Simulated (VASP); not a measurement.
Write the native input for VASP 6.6.1 that does the following.

* Task: single point
* Functional: LDA
* Potentials or basis: VASP PAW LDA potentials, release 64 (Sb)
* Cutoff: 400 eV
* k mesh: 12 × 12 × 1
* Occupations: gaussian, width 0.03 eV
* Spin: no spin polarisation
* Dipole correction: yes
* Further INCAR settings: ALGO = Normal; EDIFF = 1e-06; NBANDS = 12; NELMDL = -8

The structure of Sb lies in POSCAR:

```
Sb
1.0
    4.0057222907      0.0000000000      0.0000000000
   -2.0028611453      3.4690572642      0.0000000000
    0.0000000000      0.0000000000     27.1000000030
Sb
2
Direct
    0.3333333333      0.6666666667      0.2587665643
    0.6666666667      0.3333333333      0.3187242106
```

These files were run (other wordings do the same):

INCAR

```
SYSTEM = Sb
PREC = Accurate
ENCUT = 400
EDIFF = 1E-6
ISMEAR = 0
SIGMA = 0.03
LREAL = .False.
LASPH = .True.
NELM = 120
ALGO = Normal
ISIF = 2
LWAVE = .False.
LCHARG = .True.
LDIPOL = .True.
IDIPOL = 3
DIPOL = 0.5 0.5 0.289
LELF = .True.
LVHAR = .True.
LVACPOTAV = .True.
NBANDS = 12
GGA_COMPAT = .False.
NELMDL = -8
```

KPOINTS

```
Automatic mesh
0
Gamma
  12 12 1
  0 0 0
```

Potentials or basis: VASP PAW LDA potentials, release 64 (Sb).

Command:

```console
$ cat potpaw_LDA.64/Sb/POTCAR > POTCAR
$ mpirun -np 1 vasp_std > vasp.out
```

Results of the run:

- Largest force: 0.160 eV/Å
- Band gap on the k mesh: 1.11 eV (least direct gap 1.68 eV)

Caveat: spin-orbit coupling is left out, which moves the levels of the heavy elements.

Wall time 120 s on 1 thread of AMD EPYC (Zen 3), on a shared host, peak memory 0.26 GiB.
